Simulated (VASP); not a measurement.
# TbSi2Ag2 in VASP: single point with PBE

Aim: the single point of TbSi2Ag2 with PBE.

All numbers are computed with VASP 6.6.1; they aren't measurements. Logs are shortened: lines on timing, memory, paths and dates and some standing lists are left out, and cuts for length are marked.

### Step 1. The cell of the first run

The cell holds a disordered packing, 5 atoms: a = 4.603 Å, b = 4.485 Å, c = 5.183 Å, α = 84.96°, β = 110.78°, γ = 86.80°.

### Step 2. Single point, PBE

File INCAR:

```
SYSTEM = TbSi2Ag2
PREC = Accurate
ENCUT = 520
EDIFF = 1E-6
ISMEAR = -1
SIGMA = 0.1
LREAL = .FALSE.
LASPH = .TRUE.
NELM = 200
ALGO = Normal
ISIF = 2
LWAVE = .FALSE.
LCHARG = .FALSE.
GGA = PE
NBANDS = 32
GGA_COMPAT = .FALSE.
LMAXMIX = 6
```

File KPOINTS:

```
Automatic mesh
0
Gamma
  4 4 4
  0 0.5 0
```

File POSCAR:

```
TbSi2Ag2
1.0
    4.4861820000      0.6277910000     -0.8197050000
   -0.2512360000      4.4354130000      0.6178280000
   -0.9137890000     -0.3008440000      5.0926380000
Tb Si Ag
1 2 2
Direct
    0.3667370000      0.3383000000      0.1304030000
    0.9955180000      0.2452290000      0.4431640000
    0.7612940000      0.3900880000      0.7359630000
    0.3121540000      0.7649770000      0.6330860000
    0.8857440000      0.8773090000      0.0112640000
```

Potentials or basis: VASP PAW PBE potentials, release 64 (Tb, Si, Ag).

Command:

```
cat potpaw_PBE.64/Tb/POTCAR potpaw_PBE.64/Si/POTCAR potpaw_PBE.64/Ag/POTCAR > POTCAR
mpirun -np 1 vasp_std > vasp.out
```

OUTCAR:

```text
SYSTEM = TbSi2Ag2
   PREC = Accurate
   ENCUT = 520
   EDIFF = 1E-6
   ISMEAR = -1
   LREAL = .FALSE.
   LASPH = .TRUE.
   NELM = 200
   ISIF = 2
   GGA = PE

 ion  position               nearest neighbor table
   1  0.367  0.338  0.130-   2 2.76   2 2.77   3 2.79   4 3.00   5 3.05   5 3.05   3 3.06   3 3.18
                             5 3.33   4 3.44   4 3.58
   2  0.996  0.245  0.443-   3 2.27   4 2.45   1 2.76   1 2.77   5 2.82   4 2.88   5 3.35
   3  0.761  0.390  0.736-   2 2.27   4 2.46   5 2.52   5 2.69   1 2.79   1 3.06   1 3.18   4 3.29

   4  0.312  0.765  0.633-   2 2.45   3 2.46   5 2.78   2 2.88   1 3.00   5 3.10   5 3.28   3 3.29
                             1 3.44   1 3.58
   5  0.886  0.877  0.011-   3 2.52   3 2.69   4 2.78   2 2.82   1 3.05   1 3.05   4 3.10   4 3.28
                             1 3.33   2 3.35

  LATTYP: Found a triclinic cell.
 ALAT       =     4.4852780790
 B/A-ratio  =     2.2164064713
 C/A-ratio  =     2.3017178430
 COS(alpha) =     0.0182597217
 COS(beta)  =     0.5282606157
 COS(gamma) =     0.8307617081

  Lattice vectors:

 A1 = (   0.2512360000,  -4.4354130000,  -0.6178280000)
 A2 = (   4.0748650000,  -8.5438790000,   3.0372770000)
 A3 = (  -7.8073390000,  -5.3901510000,  -4.0710560000)

Analysis of symmetry for initial positions (statically):
=====================================================================
 Subroutine PRICEL returns:
 Original cell was already a primitive cell.

 Routine SETGRP: Setting up the symmetry group for a
 triclinic supercell.

 Subroutine GETGRP returns: Found  1 space group operations
 (whereof  1 operations were pure point group operations)
 out of a pool of  2 trial point group operations.

The static configuration has the point symmetry C_1 .

Analysis of symmetry for dynamics (positions and initial velocities):
=====================================================================
 Subroutine PRICEL returns:
 Original cell was already a primitive cell.

 Routine SETGRP: Setting up the symmetry group for a
 triclinic supercell.

 Subroutine GETGRP returns: Found  1 space group operations
 (whereof  1 operations were pure point group operations)
 out of a pool of  2 trial point group operations.

The dynamic configuration has the point symmetry C_1 .

 Subroutine INISYM returns: Found  1 space group operations
 (whereof  1 operations are pure point group operations),
 and found     1 'primitive' translations

----------------------------------------------------------------------------------------

                                     Primitive cell
[... 100 lines left out ...]
   NSW    =      0    number of steps for IOM
   IBRION =     -1    ionic relax: 0-MD 1-quasi-New 2-CG
   NFREE  =      0    steps in history (QN), initial steepest desc. (CG)
   ISIF   =      2    stress and relaxation
   ISYM   =      2    0-nonsym 1-usesym 2-fastsym
   POTIM  = 0.5000    time-step for ionic-motion
   TEBEG  =    0.0;   TEEND  =   0.0 temperature during run
   PSTRESS=    0.0 pullay stress
   NELECT =      49.0000    total number of electrons
   NUPDOWN=      -1.0000    fix difference up-down
   EMIN   =  10.00;   EMAX   =-10.00  energy-range for DOS
   EFERMI =   0.00;   METHOD = LEGACY
   ISMEAR =    -1;   SIGMA  =   0.10  broadening in eV -4-tet -1-fermi 0-gaus
   EFERMI_NEDOS =   21; number of points for ismear=-14 and -15
   IALGO  =     38    algorithm
   IMIX   =      4    mixing-type and parameters
     AMIX     =   0.40;   BMIX     =  1.00
     AMIX_MAG =   1.60;   BMIX_MAG =  1.00
  volume/ion in A,a.u.               =      19.85       133.93
  Fermi-wavevector in a.u.,A,eV,Ry     =   1.293966  2.445241 22.780885  1.674348
  Thomas-Fermi vector in A             =   2.425578
   LORBIT       =      0    0 simple, 1 ext, 2 COOP (PROOUT), +10 PAW based schemes
   GGA     = PE    functional components
   LHFCALC =     F    Hartree Fock is set to
   AEXX    =    0.0000 exact exchange contribution
   IVDW    =     0    specifies the selected vdW correction
   LEPSILON=     F    determine dielectric tensor
   LRPA    =     F    only Hartree local field effects (RPA)
 non-spin polarized calculation
  energy-cutoff  :      520.00
  volume of cell :       99.23
 maximum number of plane-waves:      2689
 NGX is ok and might be reduce to    36

 number of electron      49.0000005 magnetization

 Free energy of the ion-electron system (eV)
  ---------------------------------------------------
  ext. energy  EPLUGINS =         0.00000000
  ---------------------------------------------------
  free energy    TOTEN  =       -20.86547792 eV

  energy without entropy =      -20.04953391  energy(sigma->0) =      -20.45750591

 E-fermi :   6.3776     XC(G=0): -10.8643

 val. band max:        6.3774863766   @ k =  -0.2500   0.3750   0.0000
 cond. band min:       6.3798293829   @ k =  -0.0000   0.1250   0.0000
 fundamental gap:      0.0023430063
 Fermi energy:         6.3775826300

 k-point     1 :      -0.0000    0.1250    0.0000
  band No.  band energies     occupation
      1     -37.0508      2.00000
      2     -14.3449      2.00000
      3     -14.2896      2.00000
      4     -14.2206      2.00000
      5      -4.0401      2.00000
      6      -0.1148      2.00000
[... 829 lines left out ...]
     31       9.1676      0.00000
     32       9.9086      0.00000

 [... further k-points ...]

------------------------ aborting loop because EDIFF is reached ----------------------------------------

  FORCE on cell =-STRESS in cart. coord.  units (eV):
  Direction    XX          YY          ZZ          XY          YZ          ZX
  --------------------------------------------------------------------------------------
  -------------------------------------------------------------------------------------
  Total        5.9911473      2.1450272      1.1982994     -1.7755947     -1.7154347      1.7154795
  in kB       96.7316370     34.6330985     19.3474560    -28.6683281    -27.6970002     27.6977224
  external PRESSURE =      50.2373972 kB  Pullay stress =       0.0000000 kB

 VOLUME and BASIS-vectors are now :
 -----------------------------------------------------------------------------
  energy-cutoff  :      520.00
  volume of cell :       99.23
      direct lattice vectors                 reciprocal lattice vectors
     4.486182000  0.627791000 -0.819705000     0.229500634  0.007204219  0.041605647
    -0.251236000  4.435413000  0.617828000    -0.029733422  0.222684701  0.007819775
    -0.913789000 -0.300844000  5.092638000     0.040547347 -0.025856051  0.202110003

 POSITION                                       TOTAL-FORCE (eV/Angst)
 -----------------------------------------------------------------------------------
      1.44109      1.69150      0.57249         0.684013     -0.337319     -0.358625
      3.99951      1.57935      1.59235         0.579551      0.525636      0.422674
      2.64478      1.98672      3.36496        -0.579216      0.211612      0.226800
      0.62968      3.39850      3.44083        -0.617535     -0.052154     -0.568610
      3.74290      4.44390     -0.12666        -0.066813     -0.347774      0.277762
 -----------------------------------------------------------------------------------
    total drift:                                0.000366     -0.000052     -0.000530

  FREE ENERGIE OF THE ION-ELECTRON SYSTEM (eV)
  ---------------------------------------------------
  free  energy   TOTEN  =       -20.8654779161 eV

  energy  without entropy=      -20.0495339058  energy(sigma->0) =      -20.45750591
```

stdout:

```text
POSCAR found type information on POSCAR TbSiAg
 POSCAR found :  3 types and       5 ions
 scaLAPACK will be used
 LDA part: xc-table for (Slater+PW92), standard interpolation
 POSCAR, INCAR and KPOINTS ok, starting setup
 FFT: planning ... GRIDC
 FFT: planning ... GRID_SOFT
 FFT: planning ... GRID
 WAVECAR not read
 entering main loop
```

Wall time 4 min (1 thread of Intel Xeon 8481C, shared host); peak memory 0.29 GiB.

What came out:

* Free energy: -20.8655 eV
* Pressure: 5.0 GPa
* Largest force: 0.889 eV/Å
* Band gap on the k mesh: zero (an odd number of electrons rules out a gap without spin polarisation)

Forces on the atoms (eV/Å):
```
Tb   0.684 -0.337 -0.359
Si   0.580  0.526  0.423
Si  -0.579  0.212  0.227
Ag  -0.618 -0.052 -0.569
Ag  -0.067 -0.348  0.278
```

Stress tensor (GPa, compression positive):
```
 9.67 -2.87  2.77
-2.87  3.46 -2.77
 2.77 -2.77  1.93
```

Caveat: the k points lie up to 0.37 Å⁻¹ apart, too coarse for converged energies and pressures of a metal; spin-orbit coupling is left out, which moves the levels of the heavy elements; semilocal functionals describe open f shells poorly, which spoils levels, moments and volumes.
